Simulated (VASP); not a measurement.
# ZnS: single point with PBE

ZnS, a slab with vacuum:

```
S Zn
1.0
     7.69775    0.00000    0.00000
    -3.84887    6.66644    0.00000
     0.00000    0.00000   23.07083
S Zn
12 12
Direct
  0.50000 0.00000 0.34676
  0.50000 0.50000 0.34676
  0.00000 0.00000 0.34676
  0.00000 0.50000 0.34676
  0.66667 0.83333 0.48297
  0.66667 0.33333 0.48297
  0.16667 0.83333 0.48297
  0.16667 0.33333 0.48297
  0.83333 0.66667 0.63089
  0.83333 0.16667 0.63089
  0.33333 0.66667 0.63089
  0.33333 0.16667 0.63089
  0.16667 0.83333 0.38081
  0.16667 0.33333 0.38081
  0.66667 0.83333 0.38081
  0.66667 0.33333 0.38081
  0.33333 0.66667 0.50360
  0.33333 0.16667 0.50360
  0.83333 0.66667 0.50360
  0.83333 0.16667 0.50360
  0.50000 0.50000 0.63490
  0.50000 0.00000 0.63490
  0.00000 0.50000 0.63490
  0.00000 0.00000 0.63490
```

| Property | Result |
| --- | --- |
| Program | VASP 6.6.1 |
| Task | single point |
| Functional | PBE |
| Potentials or basis | VASP PAW PBE potentials, release 64 (S, Zn) |
| Cutoff | 400 eV |
| k mesh | 3 × 3 × 1 |
| Occupations | gaussian, width 0.05 eV |
| Spin | no spin polarisation |

The largest force is 1.644 eV/Å and the band gap on the k mesh is zero (filled and empty bands touch).

Forces in eV/Å, atoms in the order of the input:
```
S    0.000  0.000  0.759
S    0.000  0.000  0.759
S    0.000  0.000  0.759
S    0.000  0.000  0.759
S    0.000  0.000  0.872
S    0.000  0.000  0.872
S    0.000  0.000  0.872
S    0.000  0.000  0.872
S    0.000  0.000  0.002
S    0.000  0.000  0.002
S    0.000  0.000  0.002
S    0.000  0.000  0.002
Zn   0.000  0.000 -1.644
Zn   0.000  0.000 -1.644
Zn   0.000  0.000 -1.644
Zn   0.000  0.000 -1.644
Zn   0.000  0.000  0.011
Zn   0.000  0.000  0.011
Zn   0.000  0.000  0.011
Zn   0.000  0.000  0.011
Zn   0.000  0.000 -0.001
Zn   0.000  0.000 -0.001
Zn   0.000  0.000 -0.001
Zn   0.000  0.000 -0.001
```

Levels at points of the mesh, in eV from the Fermi level:
```
           k point  band 105  band 106  band 107  band 108  band 109  band 110  band 111  band 112
(0.00, 0.00, 0.00)     -0.90     -0.90     -0.83      0.01      0.01      0.31      0.31      0.31
```

Wall time 25 min on 1 thread of Oxide Virtual Turin-like Processor, with other jobs on the host, peak memory 0.8 GiB.
